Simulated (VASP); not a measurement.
A run of VASP 6.6.1 is set up as follows.

INCAR

```
SYSTEM = CmTe
ALGO = Normal ; EDIFF = 1E-7
ENCUT = 520 ; GGA = PE
ISIF = 2 ; ISMEAR = 0
ISPIN = 2 ; LASPH = .True.
LCHARG = .False. ; LMAXMIX = 6
LORBIT = 11 ; LREAL = .False.
LWAVE = .False. ; MAGMOM = 7 0
NBANDS = 23 ; NELM = 150
PREC = Accurate ; SIGMA = 0.05
```

Contents of KPOINTS:

```
k-points
0
Gamma
  6 6 6
  0 0 0
```

The input POSCAR:

```
CmTe
1.0
    3.8540649706      0.0000000000      0.0000000000
    0.0000000000      3.8540649706      0.0000000000
    0.0000000000      0.0000000000      3.8540649706
Cm Te
1 1
Direct
    0.0000000000      0.0000000000      0.0000000000
    0.5000000000      0.5000000000      0.5000000000
```

Potentials or basis: VASP PAW PBE potentials, release 64 (Cm, Te).

Command:

```console
$ cat potpaw_PBE.64/Cm/POTCAR potpaw_PBE.64/Te/POTCAR > POTCAR
$ mpirun -np 1 vasp_std > vasp.out
```

(1) Predict the site moments.

(2) Predict the pressure.

(3) Estimate the net moment.

Results:

(1) Cm +7.08; Te -0.04 μB.

(2) -1.2 GPa.

(3) 7.74 μB per cell.

Caveat: the magnetic or orbital state may not be the lowest.

Time and hardware: the PBE single point behind this (2 atoms in its input) needed 96 s of wall time on one MPI rank of Intel Xeon Platinum 8375C (Ice Lake). The host was shared with other jobs, which can slow a run.
